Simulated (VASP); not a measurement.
The system is SrO.

```xyz
2
Lattice="0.0000 2.5807 2.5807 2.5807 0.0000 2.5807 2.5807 2.5807 0.0000" Properties=species:S:1:pos:R:3 pbc="T T T"
Sr    0.0000    0.0000    0.0000
O     2.5807    2.5807    2.5807
```

| Item | Value |
| --- | --- |
| Program | VASP 6.6.1 |
| Task | relaxation of cell and atoms |
| Functional | LDA |
| Potentials or basis | VASP PAW LDA potentials, release 64 (Sr_sv, O) |
| Cutoff | 600 eV |
| k mesh | 8 × 8 × 8 |
| Occupations | gaussian, width 0.02 eV |
| Spin | no spin polarisation |

At the start: pressure -4.7 GPa; volume 17.19 Å³/atom.

Q: Where does the relaxation end?

A: Over 3 steps the energy falls by 12.9 meV/atom and the volume is 16.34 Å³/atom (-4.9 %); space group Fm-3m (No. 225, to 0.1 Å) before and after.

The path:
| step | energy change (eV) | largest force (eV/Å) | pressure (GPa) | volume (Å³) |
| --- | --- | --- | --- | --- |
| 1 | 0.0000 | 0.0000 | -4.67 | 34.37 |
| 2 | -0.0200 | 0.0000 | 2.54 | 31.94 |
| 3 | -0.0258 | 0.0000 | 0.00 | 32.69 |

Final structure:
```cif
data_structure
_symmetry_space_group_name_H-M 'P 1'
_symmetry_Int_Tables_number 1
_cell_length_a 3.5889
_cell_length_b 3.5889
_cell_length_c 3.5889
_cell_angle_alpha 60.000
_cell_angle_beta 60.000
_cell_angle_gamma 60.000
_cell_volume 32.69
loop_
_atom_site_label
_atom_site_type_symbol
_atom_site_fract_x
_atom_site_fract_y
_atom_site_fract_z
_atom_site_occupancy
Sr1 Sr 0.00000 0.00000 0.00000 1
O1 O 0.50000 0.50000 0.50000 1
```

Cost: the LDA cell relaxation behind this (2 atoms in its input) took 87 s of wall time on one MPI rank of AMD EPYC 7R13. The command was `mpirun -np 1 vasp_std > vasp.out`. The host was shared with other jobs.
